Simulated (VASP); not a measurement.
# SiC16 in VASP: further runs

Runs on SiC16. Level: PBE+D3(BJ). Tasks: single point.

Everything below comes from runs of VASP 6.6.1. Logs are shortened: lines on timing, memory, paths and dates and some standing lists are left out, and cuts for length are marked.

### Step 1. The cell of the first run

The cell holds a slab with vacuum, 17 atoms: a = 4.930 Å, b = 4.422 Å, c = 22.694 Å, α = 90.00°, β = 90.00°, γ = 90.00°.

### Step 2. Single point, PBE+D3(BJ), collinear spin

Contents of INCAR:

```
PREC = Accurate
ENCUT = 520
EDIFF = 1E-7
ISMEAR = 0
SIGMA = 0.05
LREAL = Auto
LASPH = T
NELM = 150
ALGO = Fast
ISIF = 2
LWAVE = F
LCHARG = F
ISPIN = 2
MAGMOM = 0 0 0 0 0 0 0 0 0 0 0 0 0 0 0 0 2
LORBIT = 11
LDIPOL = T
IDIPOL = 3
DIPOL = 0.5 0.5 0.310
GGA = PE
IVDW = 12
NBANDS = 52
KPAR = 4
```

Contents of KPOINTS:

```
Automatic mesh
0
Gamma
  6 6 1
```

Contents of POSCAR:

```
SiC16
1.0
    4.9298676323      0.0000000000      0.0000000000
    0.0000000000      4.4224271195      0.0000000000
    0.0000000000      0.0000000000     22.6937497910
C Si
16 1
Direct
    0.2500000000      0.4155274488      0.1762599851
    0.7500000000      0.4155274488      0.1762599851
    0.0000000000      0.5195584910      0.2001803947
    0.5000000000      0.5195584910      0.2001803947
    0.0000000000      0.7272227621      0.2480852155
    0.5000000000      0.7272227621      0.2480852155
    0.2500000000      0.8312538043      0.2720056251
    0.7500000000      0.8312538043      0.2720056251
    0.2500000000      0.0442051686      0.3198734326
    0.7500000000      0.0442051686      0.3198734326
    0.0000000000      0.1500808487      0.3425973485
    0.5000000000      0.1500808487      0.3425973485
    0.0000000000      0.3779776253      0.3900566375
    0.5000000000      0.3779776253      0.3900566375
    0.2500000000      0.4764186278      0.4095290499
    0.7500000000      0.4764186278      0.4095290499
    0.3333333333      1.1430852945      0.5461305384
```

Potentials or basis: VASP PAW PBE potentials, release 64 (C, Si).

Started as:

```bash
> cat potpaw_PBE.64/C/POTCAR potpaw_PBE.64/Si/POTCAR > POTCAR
> mpirun -np 4 vasp_std > vasp.out
```

OUTCAR:

```text
PREC = Accurate
   ENCUT = 520
   EDIFF = 1E-7
   ISMEAR = 0
   LREAL = Auto
   LASPH = T
   NELM = 150
   ISIF = 2
   ISPIN = 2
   LORBIT = 11
   GGA = PE
   IVDW = 12
 IVDW          = 12

 ion  position               nearest neighbor table
   1  0.250  0.416  0.176-   3 1.42   4 1.42
   2  0.750  0.416  0.176-   3 1.42   4 1.42
   3  0.000  0.520  0.200-   5 1.42   2 1.42   1 1.42
   4  0.500  0.520  0.200-   6 1.42   2 1.42   1 1.42
   5  0.000  0.727  0.248-   3 1.42   7 1.42   8 1.42
   6  0.500  0.727  0.248-   4 1.42   7 1.42   8 1.42
   7  0.250  0.831  0.272-   5 1.42   6 1.42   9 1.44
   8  0.750  0.831  0.272-   5 1.42   6 1.42  10 1.44
   9  0.250  0.044  0.320-  11 1.42  12 1.42   7 1.44
  10  0.750  0.044  0.320-  11 1.42  12 1.42   8 1.44
  11  0.000  0.150  0.343-   9 1.42  10 1.42  13 1.48
  12  0.500  0.150  0.343-   9 1.42  10 1.42  14 1.48
  13  0.000  0.378  0.390-  15 1.38  16 1.38  11 1.48
  14  0.500  0.378  0.390-  15 1.38  16 1.38  12 1.48
  15  0.250  0.476  0.410-  13 1.38  14 1.38
  16  0.750  0.476  0.410-  13 1.38  14 1.38
  17  0.333  0.143  0.546-

  LATTYP: Found a simple orthorhombic cell.
 ALAT       =     4.4224271195
 B/A-ratio  =     1.1147425382
 C/A-ratio  =     5.1315147040

  Lattice vectors:

 A1 = (   0.0000000000,  -4.4224271195,   0.0000000000)
 A2 = (   4.9298676323,   0.0000000000,   0.0000000000)
 A3 = (   0.0000000000,   0.0000000000,  22.6937497910)

Analysis of symmetry for initial positions (statically):
=====================================================================
 Subroutine PRICEL returns:
 Original cell was already a primitive cell.

 Routine SETGRP: Setting up the symmetry group for a
 simple orthorhombic supercell.

 Subroutine GETGRP returns: Found  1 space group operations
 (whereof  1 operations were pure point group operations)
 out of a pool of  8 trial point group operations.

The static configuration has the point symmetry C_1 .

Analysis of symmetry for dynamics (positions and initial velocities):
=====================================================================
 Subroutine PRICEL returns:
 Original cell was already a primitive cell.

 Routine SETGRP: Setting up the symmetry group for a
 simple orthorhombic supercell.

 Subroutine GETGRP returns: Found  1 space group operations
 (whereof  1 operations were pure point group operations)
 out of a pool of  8 trial point group operations.

The dynamic configuration has the point symmetry C_1 .

Analysis of structural, dynamic, and magnetic symmetry:
=====================================================================
 Subroutine PRICEL returns:
 Original cell was already a primitive cell.

 Routine SETGRP: Setting up the symmetry group for a
 simple orthorhombic supercell.

 Subroutine GETGRP returns: Found  1 space group operations
 (whereof  1 operations were pure point group operations)
 out of a pool of  8 trial point group operations.

The overall configuration has the point symmetry C_1 .

 Subroutine INISYM returns: Found  1 space group operations
 (whereof  1 operations are pure point group operations),
 and found     1 'primitive' translations

----------------------------------------------------------------------------------------

                                     Primitive cell

  volume of cell :     494.7687

  direct lattice vectors                    reciprocal lattice vectors
     4.929867632  0.000000000  0.000000000     0.202845203  0.000000000  0.000000000
     0.000000000  4.422427120  0.000000000     0.000000000  0.226120176  0.000000000
     0.000000000  0.000000000 22.693749791     0.000000000  0.000000000  0.044064996

  length of vectors
     4.929867632  4.422427120 22.693749791     0.202845203  0.226120176  0.044064996

  position of ions in fractional coordinates (direct lattice)
     0.250000000  0.415527449  0.176259985
     0.750000000  0.415527449  0.176259985
     0.000000000  0.519558491  0.200180395
     0.500000000  0.519558491  0.200180395
     0.000000000  0.727222762  0.248085215
     0.500000000  0.727222762  0.248085215
[... 9 lines left out ...]
     0.750000000  0.476418628  0.409529050
     0.333333333  0.143085294  0.546130538

  ion indices of the primitive-cell ions
   primitive index   ion index
                 1           1
                 2           2
                 3           3
                 4           4
                 5           5
                 6           6
[... 9 lines left out ...]
                16          16
                17          17

----------------------------------------------------------------------------------------

 KPOINTS: Automatic mesh

Automatic generation of k-mesh.
 Grid dimensions read from file:
 generate k-points for:    6    6    1

 Generating k-lattice:

  Cartesian coordinates                     Fractional coordinates (reciprocal lattice)
     0.033807534  0.000000000  0.000000000     0.166666667  0.000000000  0.000000000
     0.000000000  0.037686696  0.000000000     0.000000000  0.166666667  0.000000000
     0.000000000  0.000000000  0.044064996     0.000000000  0.000000000  1.000000000

  Length of vectors
     0.033807534  0.037686696  0.044064996

  Shift w.r.t. Gamma in fractional coordinates (k-lattice)
     0.000000000  0.000000000  0.000000000

 Subroutine IBZKPT returns following result:
 ===========================================

 Found     20 irreducible k-points:

 Following reciprocal coordinates:
            Coordinates               Weight
  0.000000  0.000000  0.000000      1.000000
  0.166667  0.000000  0.000000      2.000000
  0.333333  0.000000  0.000000      2.000000
  0.500000  0.000000  0.000000      1.000000
  0.000000  0.166667  0.000000      2.000000
  0.166667  0.166667  0.000000      2.000000
[... 12 lines left out ...]
  0.333333  0.500000  0.000000      2.000000
  0.500000  0.500000  0.000000      1.000000
   k-points           NKPTS =     20   k-points in BZ     NKDIM =     20   number of bands    NBANDS=     52
   number of dos      NEDOS =    301   number of ions     NIONS =     17
   total plane-waves  NPLWV = 259200
   dimension x,y,z NGX =    40 NGY =   36 NGZ =  180
   dimension x,y,z NGXF=    80 NGYF=   72 NGZF=  360
   ions per type =              16   1
   NGX,Y,Z   is equivalent  to a cutoff of  13.49, 13.53, 13.19 a.u.
   NGXF,Y,Z  is equivalent  to a cutoff of  26.98, 27.07, 26.37 a.u.
 SYSTEM =  unknown system
   PREC   = accura    normal or accurate (medium, high low for compatibility)
   ISTART =      0    job   : 0-new  1-cont  2-samecut
   ICHARG =      2    charge: 1-file 2-atom 10-const
   ISPIN  =      2    spin polarized calculation?
   LNONCOLLINEAR =      F non collinear calculations
   LSORBIT =      F    spin-orbit coupling
   LASPH  =      T    aspherical Exc in radial PAW
   ENCUT  =  520.0 eV  38.22 Ry    6.18 a.u.   9.17  8.22 42.20*2*pi/ulx,y,z
   NELM   =    150;   NELMIN=  2; NELMDL= -5     # of ELM steps
   EDIFF  = 0.1E-06   stopping-criterion for ELM
   LREAL  =      T    real-space projection
   EDIFFG = 0.1E-05   stopping-criterion for IOM
   NSW    =      0    number of steps for IOM
   IBRION =     -1    ionic relax: 0-MD 1-quasi-New 2-CG
   NFREE  =      0    steps in history (QN), initial steepest desc. (CG)
   ISIF   =      2    stress and relaxation
   ISYM   =      2    0-nonsym 1-usesym 2-fastsym
   POTIM  = 0.5000    time-step for ionic-motion
   TEBEG  =    0.0;   TEEND  =   0.0 temperature during run
   PSTRESS=    0.0 pullay stress
   NELECT =      68.0000    total number of electrons
   NUPDOWN=      -1.0000    fix difference up-down
   EMIN   =  10.00;   EMAX   =-10.00  energy-range for DOS
   EFERMI =   0.00;   METHOD = LEGACY
   ISMEAR =     0;   SIGMA  =   0.05  broadening in eV -4-tet -1-fermi 0-gaus
   EFERMI_NEDOS =   21; number of points for ismear=-14 and -15
   IALGO  =     68    algorithm
   IMIX   =      4    mixing-type and parameters
     AMIX     =   0.40;   BMIX     =  1.00
     AMIX_MAG =   1.60;   BMIX_MAG =  1.00
  volume/ion in A,a.u.               =      29.10       196.40
  Fermi-wavevector in a.u.,A,eV,Ry     =   0.844845  1.596526  9.711337  0.713763
  Thomas-Fermi vector in A             =   1.959938
   LORBIT       =     11    0 simple, 1 ext, 2 COOP (PROOUT), +10 PAW based schemes
   GGA     = PE    functional components
   LHFCALC =     F    Hartree Fock is set to
   AEXX    =    0.0000 exact exchange contribution
   IVDW    =    12    specifies the selected vdW correction
   LEPSILON=     F    determine dielectric tensor
   LRPA    =     F    only Hartree local field effects (RPA)
 spin polarized calculation
 RMM-DIIS sequential band-by-band and
 Gauss-broadening in eV      SIGMA  =   0.05
  energy-cutoff  :      520.00
  volume of cell :      494.77
 maximum number of plane-waves:     13376
 NGX is ok and might be reduce to    40

 dipolmoment           0.000000      0.000000      0.161446 electrons x Angstroem

 number of electron      68.0000008 magnetization       0.0077124

 number of electron      68.0000008 magnetization      -0.0127578

 dipolmoment           0.000000      0.000000     -0.083628 electrons x Angstroem

 Free energy of the ion-electron system (eV)
  ---------------------------------------------------
  ext. energy  EPLUGINS =         0.00000000
  ---------------------------------------------------
  free energy    TOTEN  =      -136.76806175 eV

  energy without entropy =     -136.76386665  energy(sigma->0) =     -136.76596420

 E-fermi :  -1.5597     XC(G=0):  -4.4143

 val. band max:       -1.5716706498   @ k =  -0.1667   0.3333   0.0000
 cond. band min:      -1.5394174737   @ k =   0.1667   0.5000   0.0000
 fundamental gap:      0.0322531762
 Fermi energy:        -1.5597459884

 spin component 1

 k-point     1 :       0.0000    0.0000    0.0000
  band No.  band energies     occupation
      1     -20.8093      1.00000
      2     -19.7300      1.00000
      3     -18.1104      1.00000
      4     -16.5788      1.00000
      5     -16.5127      1.00000
      6     -16.2866      1.00000
[... 969 lines left out ...]
     45       4.5366      0.00000
     46       4.7372      0.00000
 Fermi energy:        -1.5597459884

 spin component 2

 k-point     1 :       0.0000    0.0000    0.0000
  band No.  band energies     occupation
      1     -20.8424      1.00000
      2     -19.8094      1.00000
      3     -18.2176      1.00000
      4     -16.6044      1.00000
      5     -16.5293      1.00000
      6     -16.4012      1.00000
[... 969 lines left out ...]
     45       4.7286      0.00000
     46       4.9353      0.00000
 [bands above 46 left out]

------------------------ aborting loop because EDIFF is reached ----------------------------------------

 vacuum level on the upper side and lower side of the slab       (xc-potential included)        -0.542         0.198

 Edisp (eV)   -2.06693

 E8    (eV) :    -0.6210

  FORCE on cell =-STRESS in cart. coord.  units (eV):
  Direction    XX          YY          ZZ          XY          YZ          ZX
  --------------------------------------------------------------------------------------
  -------------------------------------------------------------------------------------
  Total       0.56974    -3.52963    -2.93326     0.10227     0.49628    -0.18718
  in kB       1.84494   -11.42978    -9.49858     0.33117     1.60706    -0.60613
  external pressure =       -6.36 kB  Pullay stress =        0.00 kB

 VOLUME and BASIS-vectors are now :
 -----------------------------------------------------------------------------
  energy-cutoff  :      520.00
  volume of cell :      494.77
      direct lattice vectors                 reciprocal lattice vectors
     4.929867632  0.000000000  0.000000000     0.202845203  0.000000000  0.000000000
     0.000000000  4.422427120  0.000000000     0.000000000  0.226120176  0.000000000
     0.000000000  0.000000000 22.693749791     0.000000000  0.000000000  0.044064996

 POSITION                                       TOTAL-FORCE (eV/Angst)
 -----------------------------------------------------------------------------------
      1.23247      1.83764      4.00000        -0.001251      1.324176      2.010759
      3.69740      1.83764      4.00000         0.000417      1.693442      1.989404
      0.00000      2.29771      4.54284         0.203151     -2.056272     -2.707647
      2.46493      2.29771      4.54284        -0.202191     -2.056399     -2.705568
      0.00000      3.21609      5.62998        -0.046173      0.696790      0.980303
      2.46493      3.21609      5.62998         0.044907      0.695861      0.980750
[... 9 lines left out ...]
      3.69740      2.10693      9.29375        -0.004692     -0.066187      0.204538
      1.64329      0.63278     12.39375        -0.060833      0.320117     -0.831656
 -----------------------------------------------------------------------------------
    total drift:                               -0.000853     -0.018476     -0.033318

  FREE ENERGIE OF THE ION-ELECTRON SYSTEM (eV)
  ---------------------------------------------------
  free  energy   TOTEN  =      -138.8349942892 eV

  energy  without entropy=     -138.8307991932  energy(sigma->0) =     -138.83289674

 vacuum level on the upper side and lower side of the slab         2.425         3.213

 total charge

# of ion       s       p       d       tot
------------------------------------------
    1        0.879   1.560   0.000   2.439
    2        0.875   1.560   0.000   2.435
    3        0.862   1.769   0.000   2.630
    4        0.862   1.769   0.000   2.630
    5        0.864   1.777   0.000   2.642
    6        0.864   1.777   0.000   2.642
[... 9 lines left out ...]
   16        0.901   1.608   0.000   2.509
   17        0.961   0.501   0.000   1.462
--------------------------------------------------
tot         14.883  28.155   0.000  43.038

 magnetization (x)

# of ion       s       p       d       tot
------------------------------------------
    1        0.065   0.267   0.000   0.333
    2       -0.086  -0.480   0.000  -0.567
    3        0.002   0.022   0.000   0.024
    4        0.002   0.022   0.000   0.024
    5       -0.002  -0.021   0.000  -0.023
    6       -0.002  -0.021   0.000  -0.023
[... 9 lines left out ...]
   16       -0.057  -0.373   0.000  -0.430
   17        0.004   0.300   0.000   0.304
--------------------------------------------------
tot         -0.071  -0.215   0.000  -0.286
```

Wall time 73 min (4 MPI ranks of Oxide Virtual Turin-like, shared host); peak memory 1.2 GiB.

Results:

```
Free energy                                           : -138.8350 eV
Largest force                                         : 3.406 eV/Å
Band gap on the k mesh                                : zero (filled and empty bands overlap)
Net moment                                            : -0.01 μB per cell
Site moments                                          : C +0.33, -0.57, +0.02, -0.02, -0.01, +0.03, +0.01, +0.00, -0.00, +0.10, -0.43 (each value once); Si +0.30 μB
Valence electrons inside the program's atomic spheres : C 2.44, 2.63, 2.64, 2.65, 2.62, 2.67, 2.52, 2.51 (each value once); Si 1.46
Dispersion energy per atom                            : -0.122 eV
```

Forces on the atoms (eV/Å):
```
C   -0.001  1.324  2.011
C    0.000  1.693  1.989
C    0.203 -2.056 -2.708
C   -0.202 -2.056 -2.706
C   -0.046  0.697  0.980
C    0.045  0.696  0.981
C   -0.002 -0.163 -0.260
C    0.003 -0.175 -0.253
C   -0.005 -0.076 -0.062
C    0.002 -0.138 -0.162
C   -0.235  0.305  0.098
C    0.245  0.335  0.086
C    0.132 -0.609 -0.668
C   -0.149 -0.659 -0.761
C    0.075  0.629  2.061
C   -0.005 -0.066  0.205
Si  -0.061  0.320 -0.832
```

Levels at points of the mesh, in eV from the Fermi level:
Spin up:
```csv
k point,band 31,band 32,band 33,band 34,band 35,band 36,band 37,band 38
"(0.00, 0.00, 0.00)",-1.94,-0.75,-0.11,0.17,0.18,0.50,0.58,0.76
"(0.50, 0.00, 0.00)",-2.09,-2.02,-0.86,-0.64,0.28,0.36,0.70,1.12
"(0.00, 0.50, 0.00)",-2.05,-0.99,-0.39,0.06,0.22,0.29,0.44,0.78
"(0.50, 0.50, 0.00)",-1.30,-1.23,-0.84,-0.45,-0.13,0.35,0.51,0.70
```
Spin down:
| k point | band 30 | band 31 | band 32 | band 33 | band 34 | band 35 | band 36 | band 37 | band 38 | band 39 |
| --- | --- | --- | --- | --- | --- | --- | --- | --- | --- | --- |
| (0.00, 0.00, 0.00) | -2.28 | -1.93 | -1.60 | -0.36 | -0.07 | 0.06 | 0.29 | 0.90 | 1.48 | 1.68 |
| (0.50, 0.00, 0.00) | -2.47 | -2.36 | -2.18 | -1.50 | -0.22 | 0.11 | 0.49 | 1.00 | 1.82 | 2.07 |
| (0.00, 0.50, 0.00) | -2.42 | -2.15 | -1.58 | -0.50 | -0.26 | 0.08 | 0.24 | 0.58 | 0.91 | 1.81 |
| (0.50, 0.50, 0.00) | -2.37 | -1.55 | -1.37 | -1.32 | -0.30 | 0.16 | 0.59 | 0.79 | 1.12 | 1.76 |

### Step 3. Single point, PBE+D3(BJ), collinear spin

Contents of INCAR:

```
SYSTEM = SiC16
PREC = Accurate
ENCUT = 520
EDIFF = 1E-6
ISMEAR = 0
SIGMA = 0.05
LREAL = Auto
LASPH = .TRUE.
NELM = 150
ALGO = Normal
ISIF = 2
LWAVE = .FALSE.
LCHARG = .TRUE.
ISPIN = 2
MAGMOM = 0 0 0 0 0 0 0 0 0 0 0 0 0 0 0 0 2
LORBIT = 11
LDIPOL = .TRUE.
IDIPOL = 3
DIPOL = 0.5 0.5 0.310
GGA = PE
IVDW = 12
LVHAR = .TRUE.
LVACPOTAV = .TRUE.
NBANDS = 52
KPAR = 4
```

Contents of KPOINTS:

```
Automatic mesh
0
G
  6 6 1
  0 0 0
```

POSCAR: that of step 2 with these lines changed.

```diff
@@ -24,2 +24,2 @@
     0.7500000000      0.4764186278      0.4095290499
-    0.3333333333      1.1430852945      0.5461305384
+    0.4166666667      0.4764186278      0.5461305384
```

Potentials or basis: VASP PAW PBE potentials, release 64 (C, Si).

Started as:

```bash
> cat potpaw_PBE.64/C/POTCAR potpaw_PBE.64/Si/POTCAR > POTCAR
> mpirun -np 4 vasp_std > vasp.out
```

Run time: 55 min. Hardware: 4 MPI ranks of Oxide Virtual Turin-like, shared host; peak memory 1.2 GiB.

It converged, with:

```yaml
Free_energy: -139.1688 eV
Largest_force: 2.680 eV/Å
Net_moment: -0.52 μB per cell
Site_moments: C -0.02, -0.50, -0.01, -0.04, -0.00, +0.01, +0.00, +0.02, -0.14, +0.32 (each value once); Si +0.04 μB
Valence_electrons_inside_the_program's_atomic_spheres: C 2.45, 2.42, 2.64, 2.65, 2.62, 2.67, 2.51 (each value once); Si 1.45
Dispersion_energy_per_atom: -0.122 eV
```

Forces in eV/Å, atoms in the order of the input:
```
C   -0.001  0.279  0.535
C   -0.001  1.713  1.994
C    0.363 -1.622 -1.967
C   -0.361 -1.625 -1.963
C   -0.341  0.671  0.826
C    0.341  0.670  0.832
C   -0.009 -0.137 -0.176
C    0.010  0.006  0.009
C    0.006 -0.171 -0.213
C   -0.006 -0.144 -0.218
C   -0.121  0.407  0.169
C    0.132  0.436  0.155
C    0.011 -0.698 -0.863
C   -0.026 -0.895 -1.245
C    0.315  0.602  2.592
C   -0.228  0.271  1.281
Si  -0.084  0.238 -1.748
```

Levels at points of the mesh, in eV from the Fermi level:
Spin up:
```csv
k point,band 30,band 31,band 32,band 33,band 34,band 35,band 36,band 37,band 38,band 39
"(0.00, 0.00, 0.00)",-1.72,-1.17,-0.55,-0.12,0.40,0.57,0.84,1.01,1.16,1.45
"(0.50, 0.00, 0.00)",-1.97,-1.85,-1.06,-0.54,-0.02,0.38,0.66,0.96,1.37,2.58
"(0.00, 0.50, 0.00)",-1.91,-1.14,-0.76,-0.35,-0.06,0.27,0.66,0.92,1.33,1.59
"(0.50, 0.50, 0.00)",-1.13,-1.05,-0.93,-0.58,-0.25,0.03,0.71,0.76,1.39,2.20
```
Spin down:
| k point | band 30 | band 31 | band 32 | band 33 | band 34 | band 35 | band 36 | band 37 | band 38 | band 39 |
| --- | --- | --- | --- | --- | --- | --- | --- | --- | --- | --- |
| (0.00, 0.00, 0.00) | -1.97 | -1.72 | -0.82 | -0.15 | -0.06 | 0.44 | 0.56 | 0.87 | 1.37 | 1.70 |
| (0.50, 0.00, 0.00) | -2.10 | -1.90 | -1.89 | -0.75 | -0.57 | -0.04 | 0.62 | 1.28 | 1.79 | 2.45 |
| (0.00, 0.50, 0.00) | -1.98 | -1.91 | -0.77 | -0.20 | -0.11 | 0.25 | 0.29 | 0.63 | 1.04 | 1.62 |
| (0.50, 0.50, 0.00) | -1.90 | -1.18 | -1.05 | -0.63 | -0.30 | 0.01 | 0.24 | 0.74 | 1.49 | 2.10 |

The gap in the log of VASP goes by the Fermi energy; the results here count the filled bands.